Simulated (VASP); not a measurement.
Write the native input for VASP 6.6.1 that does the following.

```
Task                   : relaxation of cell and atoms
Functional             : r2SCAN
Potentials or basis    : VASP PAW PBE potentials, release 64 (B, Pb_d)
Cutoff                 : 600 eV
k mesh                 : 6 × 6 × 6
Occupations            : gaussian, width 0.1 eV
Spin                   : no spin polarisation
Dipole correction      : no
Further INCAR settings : ALGO = Normal; EDIFF = 1e-06; IBRION = 2; EDIFFG = -0.04; NSW = 90; ISIF = 3
```

Crystal: B3Pb.

```
B Pb
1.0
     3.66262    0.00000    0.00000
     0.00000    3.66262    0.00000
     0.00000    0.00000    3.66262
B Pb
3 1
Direct
  0.00000 0.50000 0.50000
  0.50000 0.00000 0.50000
  0.50000 0.50000 0.00000
  0.00000 0.00000 0.00000
```

One way to write it, as run:

POSCAR

```
B3Pb
1.0
    3.6626182984      0.0000000000      0.0000000000
    0.0000000000      3.6626182984      0.0000000000
    0.0000000000      0.0000000000      3.6626182984
B Pb
3 1
Direct
    0.0000000000      0.5000000000      0.5000000000
    0.5000000000      0.0000000000      0.5000000000
    0.5000000000      0.5000000000      0.0000000000
    0.0000000000      0.0000000000      0.0000000000
```

INCAR.step1

```
  ALGO = Normal
  EDIFF = 1E-4
  ENCUT = 600
  GGA = PE
  ISMEAR = 0
  LASPH = True
  LCHARG = False
  LREAL = False
  LWAVE = True
  NELM = 60
  PREC = Accurate
  SIGMA = 0.1
```

INCAR.step2

```
  ALGO = Normal
  EDIFF = 1E-6
  EDIFFG = -0.04
  ENCUT = 600
  IBRION = 2
  ISIF = 3
  ISMEAR = 0
  ISTART = 1
  LASPH = True
  LCHARG = False
  LMIXTAU = True
  LREAL = False
  LWAVE = False
  METAGGA = R2SCAN
  NELM = 60
  NSW = 90
  PREC = Accurate
  SIGMA = 0.1
```

KPOINTS

```
k-points
0
Gamma
  6 6 6
```

Potentials or basis: VASP PAW PBE potentials, release 64 (B, Pb_d).

Launch:

```bash
$ cat potpaw_PBE.64/B/POTCAR potpaw_PBE.64/Pb_d/POTCAR > POTCAR
$ cp INCAR.step1 INCAR
$ mpirun -np 1 vasp_std > vasp.out
$ cp INCAR.step2 INCAR
$ mpirun -np 1 vasp_std > vasp.out
```

Results of the run:

```yaml
Relaxed_volume: 13.62 Å³/atom
Relaxed_cell: a = 3.791 Å, b = 3.791 Å, c = 3.791 Å, α = 90.00°, β = 90.00°, γ = 90.00°
Space_group_after_relaxing_to_0.1_Å: Pm-3m (No. 221)
Energy_gained_by_relaxing: 33.5 meV/atom
Ionic_steps: 2
Pressure_after_relaxing: -0.4 GPa
Band_gap_on_the_k_mesh: zero (an odd number of electrons rules out a gap without spin polarisation)
```

Caveat: the PAW data sets were made with another functional, which shifts forces and pressure a little; spin-orbit coupling is left out, which moves the levels of the heavy elements; an odd number of electrons without spin polarisation forces a metal; a magnetic or distorted state may lie lower.

Wall time 93 s on 1 thread of Oxide Virtual Turin-like Processor, with other jobs on the host, peak memory 0.15 GiB.
